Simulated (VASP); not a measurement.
# Ti9O in VASP: single point with PBE

Aim: the single point of Ti9O with PBE.

Everything below comes from runs of VASP 6.6.1. Logs are shortened: lines on timing, memory, paths and dates and some standing lists are left out, and cuts for length are marked.

## Step 1: The cell of the first run

The cell holds a slab with vacuum, 10 atoms: a = 4.579 Å, b = 5.384 Å, c = 20.801 Å, α = 90.00°, β = 90.00°, γ = 115.17°.

## Step 2: Single point, PBE

Contents of INCAR:

```
ALGO = Normal ; DIPOL = 0.5 0.5 0.334
EDIFF = 1E-6 ; ENCUT = 520
GGA = PE ; IDIPOL = 3
ISIF = 2 ; ISMEAR = 0
LASPH = True ; LCHARG = False
LDIPOL = True ; LREAL = False
LWAVE = False ; NBANDS = 68
NELM = 80 ; PREC = Accurate
SIGMA = 0.1
```

Contents of KPOINTS:

```
k-points
0
Gamma
  7 6 1
```

Contents of POSCAR:

```
Ti9O
1.0
    4.5793473384      0.0000000000      0.0000000000
   -2.2896736692      4.8731803162      0.0000000000
    0.0000000000      0.0000000000     20.8008028743
Ti O
9 1
Direct
    0.5259511638      0.0519023277      0.1923002696
    0.8311413966      0.6622827932      0.2107665516
    0.1363316294      0.2726632588      0.2292328336
    0.3570925604      0.7141851209      0.3030979614
    0.6640848036      0.3281368293      0.3193552712
    0.9697449199      0.9393324566      0.3378269323
    0.1905287717      0.3816414157      0.4115069868
    0.5011079537      0.0025593275      0.4254608481
    0.8026484483      0.6055378328      0.4471367250
    1.0526484483      1.1055378328      0.4667324321
```

Potentials or basis: VASP PAW PBE potentials, release 64 (Ti_sv, O).

Command:

```
$ cat potpaw_PBE.64/Ti_sv/POTCAR potpaw_PBE.64/O/POTCAR > POTCAR
$ mpirun -np 1 vasp_std > vasp.out
```

OUTCAR:

```text
EDIFF = 1E-6
   ENCUT = 520
   GGA = PE
   ISIF = 2
   ISMEAR = 0
   LASPH = True
   LREAL = False
   NELM = 80
   PREC = Accurate

 ion  position               nearest neighbor table
   1  0.526  0.052  0.192-   3 2.64   3 2.64   4 2.83
   2  0.831  0.662  0.211-   5 2.78
   3  0.136  0.273  0.229-   4 2.64   1 2.64   1 2.64   6 2.78
   4  0.357  0.714  0.303-   6 2.64   6 2.64   3 2.64   7 2.78   1 2.83   8 2.91
   5  0.664  0.328  0.319-   8 2.72   2 2.78
   6  0.970  0.939  0.338-   4 2.64   4 2.64   7 2.64   3 2.78   9 2.80
   7  0.191  0.382  0.412-  10 1.77   9 2.64   9 2.64   6 2.64   4 2.78
   8  0.501  0.003  0.425-   5 2.72   4 2.91
   9  0.803  0.606  0.447-   7 2.64   7 2.64   6 2.80
  10  0.053  0.106  0.467-   7 1.77

  LATTYP: Found a base centered orthorhombic cell.
 ALAT       =     4.5793473384
 B/A-ratio  =     2.1283296313
 C/A-ratio  =     4.5423073065

  Lattice vectors:

 A1 = (   2.2896736692,  -4.8731803162,   0.0000000000)
 A2 = (   2.2896736692,   4.8731803162,   0.0000000000)
 A3 = (   0.0000000000,   0.0000000000,  20.8008028743)

Analysis of symmetry for initial positions (statically):
=====================================================================
 Subroutine PRICEL returns:
 Original cell was already a primitive cell.

 Routine SETGRP: Setting up the symmetry group for a
 base centered orthorhombic supercell.

 Subroutine GETGRP returns: Found  1 space group operations
 (whereof  1 operations were pure point group operations)
 out of a pool of  8 trial point group operations.

The static configuration has the point symmetry C_1 .

Analysis of symmetry for dynamics (positions and initial velocities):
=====================================================================
 Subroutine PRICEL returns:
 Original cell was already a primitive cell.

 Routine SETGRP: Setting up the symmetry group for a
 base centered orthorhombic supercell.

 Subroutine GETGRP returns: Found  1 space group operations
 (whereof  1 operations were pure point group operations)
 out of a pool of  8 trial point group operations.

The dynamic configuration has the point symmetry C_1 .

 Subroutine INISYM returns: Found  1 space group operations
 (whereof  1 operations are pure point group operations),
 and found     1 'primitive' translations

----------------------------------------------------------------------------------------

                                     Primitive cell

  volume of cell :     464.1904

  direct lattice vectors                    reciprocal lattice vectors
     4.579347338  0.000000000  0.000000000     0.218371730  0.102602401  0.000000000
    -2.289673669  4.873180316  0.000000000     0.000000000  0.205204802  0.000000000
     0.000000000  0.000000000 20.800802874     0.000000000  0.000000000  0.048075067

  length of vectors
     4.579347338  5.384281930 20.800802874     0.241274667  0.205204802  0.048075067

  position of ions in fractional coordinates (direct lattice)
     0.525951164  0.051902328  0.192300270
     0.831141397  0.662282793  0.210766552
     0.136331629  0.272663259  0.229232834
     0.357092560  0.714185121  0.303097961
     0.664084804  0.328136829  0.319355271
     0.969744920  0.939332457  0.337826932
     0.190528772  0.381641416  0.411506987
     0.501107954  0.002559328  0.425460848
     0.802648448  0.605537833  0.447136725
     0.052648448  0.105537833  0.466732432

  ion indices of the primitive-cell ions
   primitive index   ion index
                 1           1
                 2           2
                 3           3
                 4           4
                 5           5
                 6           6
                 7           7
                 8           8
[... 33 lines left out ...]
|     Your reciprocal lattice and k-lattice belong to different lattice       |
|     classes:                                                                |
|                                                                             |
|        The reciprocal lattice is base centered orthorhombic,                |
|        whereas your k-lattice is simple monoclinic.                         |
|                                                                             |
|     Results are often still useful ...                                      |
|                                                                             |
 -----------------------------------------------------------------------------

 WARNING: IBZKPT: internal override: KBLOWUP is changed to .FALSE.
      ... skipping the blow-up phase ...

 Subroutine IBZKPT returns following result:
 ===========================================

 Found     22 irreducible k-points:

 Following reciprocal coordinates:
            Coordinates               Weight
  0.000000  0.000000  0.000000      1.000000
  0.142857  0.000000  0.000000      2.000000
  0.285714  0.000000  0.000000      2.000000
  0.428571  0.000000  0.000000      2.000000
  0.000000  0.166667  0.000000      2.000000
  0.142857  0.166667  0.000000      2.000000
[... 14 lines left out ...]
  0.285714  0.500000  0.000000      2.000000
  0.428571  0.500000  0.000000      2.000000
   k-points           NKPTS =     22   k-points in BZ     NKDIM =     22   number of bands    NBANDS=     68
   number of dos      NEDOS =    301   number of ions     NIONS =     10
   total plane-waves  NPLWV = 230400
   dimension x,y,z NGX =    36 NGY =   40 NGZ =  160
   dimension x,y,z NGXF=    72 NGYF=   80 NGZF=  320
   ions per type =               9   1
   NGX,Y,Z   is equivalent  to a cutoff of  13.07, 12.35, 12.79 a.u.
   NGXF,Y,Z  is equivalent  to a cutoff of  26.14, 24.70, 25.58 a.u.
 SYSTEM =  unknown system
   PREC   = accura    normal or accurate (medium, high low for compatibility)
   ISTART =      0    job   : 0-new  1-cont  2-samecut
   ICHARG =      2    charge: 1-file 2-atom 10-const
   ISPIN  =      1    spin polarized calculation?
   LNONCOLLINEAR =      F non collinear calculations
   LSORBIT =      F    spin-orbit coupling
   LASPH  =      T    aspherical Exc in radial PAW
   ENCUT  =  520.0 eV  38.22 Ry    6.18 a.u.   8.51 10.01 38.68*2*pi/ulx,y,z
   NELM   =     80;   NELMIN=  2; NELMDL= -5     # of ELM steps
   EDIFF  = 0.1E-05   stopping-criterion for ELM
   LREAL  =      F    real-space projection
   EDIFFG = 0.1E-04   stopping-criterion for IOM
   NSW    =      0    number of steps for IOM
   IBRION =     -1    ionic relax: 0-MD 1-quasi-New 2-CG
   NFREE  =      0    steps in history (QN), initial steepest desc. (CG)
   ISIF   =      2    stress and relaxation
   ISYM   =      2    0-nonsym 1-usesym 2-fastsym
   POTIM  = 0.5000    time-step for ionic-motion
   TEBEG  =    0.0;   TEEND  =   0.0 temperature during run
   PSTRESS=    0.0 pullay stress
   NELECT =     114.0000    total number of electrons
   NUPDOWN=      -1.0000    fix difference up-down
   EMIN   =  10.00;   EMAX   =-10.00  energy-range for DOS
   EFERMI =   0.00;   METHOD = LEGACY
   ISMEAR =     0;   SIGMA  =   0.10  broadening in eV -4-tet -1-fermi 0-gaus
   EFERMI_NEDOS =   21; number of points for ismear=-14 and -15
   IALGO  =     38    algorithm
   IMIX   =      4    mixing-type and parameters
     AMIX     =   0.40;   BMIX     =  1.00
     AMIX_MAG =   1.60;   BMIX_MAG =  1.00
  volume/ion in A,a.u.               =      46.42       313.25
  Fermi-wavevector in a.u.,A,eV,Ry     =   1.025206  1.937358 14.300362  1.051047
  Thomas-Fermi vector in A             =   2.159034
   LORBIT       =      0    0 simple, 1 ext, 2 COOP (PROOUT), +10 PAW based schemes
   GGA     = PE    functional components
   LHFCALC =     F    Hartree Fock is set to
   AEXX    =    0.0000 exact exchange contribution
   IVDW    =     0    specifies the selected vdW correction
   LEPSILON=     F    determine dielectric tensor
   LRPA    =     F    only Hartree local field effects (RPA)
 non-spin polarized calculation
 Gauss-broadening in eV      SIGMA  =   0.10
  energy-cutoff  :      520.00
  volume of cell :      464.19
 maximum number of plane-waves:     12546
 NGX is ok and might be reduce to    36

 dipolmoment           0.000000      0.000000      0.000498 electrons x Angstroem

 number of electron     114.0000007 magnetization

 dipolmoment           0.000000      0.000000     -0.067780 electrons x Angstroem

 Free energy of the ion-electron system (eV)
  ---------------------------------------------------
  ext. energy  EPLUGINS =         0.00000000
  ---------------------------------------------------
  free energy    TOTEN  =       -74.19924214 eV

  energy without entropy =      -74.10674338  energy(sigma->0) =      -74.15299276

 E-fermi :   0.5552     XC(G=0):  -4.9124

 val. band max:        0.5508010691   @ k =   0.2857   0.3333   0.0000
 cond. band min:       0.5578646581   @ k =  -0.2857   0.1667   0.0000
 fundamental gap:      0.0070635891
 Fermi energy:         0.5552372342

 k-point     1 :       0.0000    0.0000    0.0000
  band No.  band energies     occupation
      1     -56.5369      2.00000
      2     -56.4575      2.00000
      3     -56.4198      2.00000
      4     -56.3196      2.00000
      5     -56.1680      2.00000
      6     -56.1039      2.00000
[... 1551 lines left out ...]
     67       1.6454      0.00000
     68       1.7710      0.00000

------------------------ aborting loop because EDIFF is reached ----------------------------------------

 vacuum level on the upper side and lower side of the slab       (xc-potential included)        -0.374         0.116

  FORCE on cell =-STRESS in cart. coord.  units (eV):
  Direction    XX          YY          ZZ          XY          YZ          ZX
  --------------------------------------------------------------------------------------
  -------------------------------------------------------------------------------------
  Total       -6.0929624     -2.4606780     -1.3492316     -0.0078013     -1.9444471      0.0056977
  in kB      -21.0301763     -8.4931581     -4.6569429     -0.0269265     -6.7113601      0.0196658
  external PRESSURE =     -11.3934258 kB  Pullay stress =       0.0000000 kB

 VOLUME and BASIS-vectors are now :
 -----------------------------------------------------------------------------
  energy-cutoff  :      520.00
  volume of cell :      464.19
      direct lattice vectors                 reciprocal lattice vectors
     4.579347338  0.000000000  0.000000000     0.218371730  0.102602401  0.000000000
    -2.289673669  4.873180316  0.000000000     0.000000000  0.205204802  0.000000000
     0.000000000  0.000000000 20.800802874     0.000000000  0.000000000  0.048075067

 POSITION                                       TOTAL-FORCE (eV/Angst)
 -----------------------------------------------------------------------------------
      2.28967      0.25293      4.00000        -0.003155      0.042916      0.014192
      2.28967      3.22742      4.38411         0.000478     -0.239580      0.568746
     -0.00000      1.32874      4.76823         0.001692     -0.073281     -0.106791
     -0.00000      3.48035      6.30468         0.002587      0.349161     -0.283513
      2.28975      1.59907      6.64285        -0.002529      0.020367     -0.082269
      2.29003      4.57754      7.02707        -0.003819     -0.199513      0.072583
     -0.00134      1.85981      8.55968         0.007929      1.579617     -0.713099
      2.28889      0.01247      8.84993         0.001348      0.292181      0.773805
      2.28912      2.95090      9.30080        -0.003106      1.365350     -0.320742
     -0.00055      0.51430      9.70841        -0.001424     -3.137218      0.077089
 -----------------------------------------------------------------------------------
    total drift:                                0.000184      0.000000      0.000337

  FREE ENERGIE OF THE ION-ELECTRON SYSTEM (eV)
  ---------------------------------------------------
  free  energy   TOTEN  =       -74.1992421394 eV

  energy  without entropy=      -74.1067433816  energy(sigma->0) =      -74.15299276

 vacuum level on the upper side and lower side of the slab         3.914         4.425
```

It took 22 min on 1 thread of Intel Xeon 6975P-C (Granite Rapids), shared host; peak memory 0.78 GiB.

Results:

```yaml
Free_energy: -74.1992 eV
Largest_force: 3.138 eV/Å
Band_gap_on_the_k_mesh: zero (bands 57 and 58 overlap by 0.09 eV)
```

Forces in eV/Å, atoms in the order of the input:
```
Ti  -0.003  0.043  0.014
Ti   0.000 -0.240  0.569
Ti   0.002 -0.073 -0.107
Ti   0.003  0.349 -0.284
Ti  -0.003  0.020 -0.082
Ti  -0.004 -0.200  0.073
Ti   0.008  1.580 -0.713
Ti   0.001  0.292  0.774
Ti  -0.003  1.365 -0.321
O   -0.001 -3.137  0.077
```
